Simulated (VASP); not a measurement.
Input of a VASP 6.6.1 run:

INCAR

```
SYSTEM = MoS2
ALGO = Normal
EDIFF = 1E-6
EDIFFG = -0.008
ENCUT = 520
GGA = PS
IBRION = 2
ISIF = 2
ISMEAR = 0
LASPH = .True.
LCHARG = .False.
LREAL = .False.
LWAVE = .False.
NELM = 100
NSW = 60
PREC = Accurate
SIGMA = 0.02
```

KPOINTS

```
k-points
0
Gamma
  12 12 2
  0 0 0
```

POSCAR

```
MoS2
1.0
    3.1413882571      0.0000000000      0.0000000000
   -1.5706941286      2.7205220338      0.0000000000
    0.0000000000      0.0000000000     13.0884922268
Mo S
2 4
Direct
    0.6666666667      0.3333333333      0.2500000000
    0.3333333333      0.6666666667      0.7500000000
    0.6666666667      0.3333333333      0.6285143205
    0.3333333333      0.6666666667      0.3714856795
    0.6666666667      0.3333333333      0.8714856795
    0.3333333333      0.6666666667      0.1285143205
```

Potentials or basis: VASP PAW PBE potentials, release 64 (Mo_sv, S).

Run with:

```bash
$ cat potpaw_PBE.64/Mo_sv/POTCAR potpaw_PBE.64/S/POTCAR > POTCAR
$ mpirun -np 1 vasp_std > vasp.out
```

**Question.** Estimate the band gap on the k mesh.

**Answer.** 1.20 eV (least direct gap 1.77 eV).

**Question.** Predict the energy gained by relaxing.

**Answer.** 5.7 meV/atom.

The path:
```tsv
step	energy change (eV)	largest force (eV/Å)	pressure (GPa)
1	0.0000	0.5609	-3.09
2	-0.0341	0.0619	-0.56
3	-0.0345	0.0002	-0.25
```

Caveat: the cell differs from its parent crystal (strain along c alone, the other axes held: +4.0 %); the PAW data sets were made with another functional, which shifts forces and pressure a little; this functional lacks dispersion, which binds layers or chains, so the pressure and a relaxed spacing across them are unreliable. A k mesh can miss the band edges.

Cost: the PBEsol relaxation behind this (6 atoms in its input) took 3.6 min (wall time) on one MPI rank of virtual AMD Turin. The host was shared, so the time is rough.
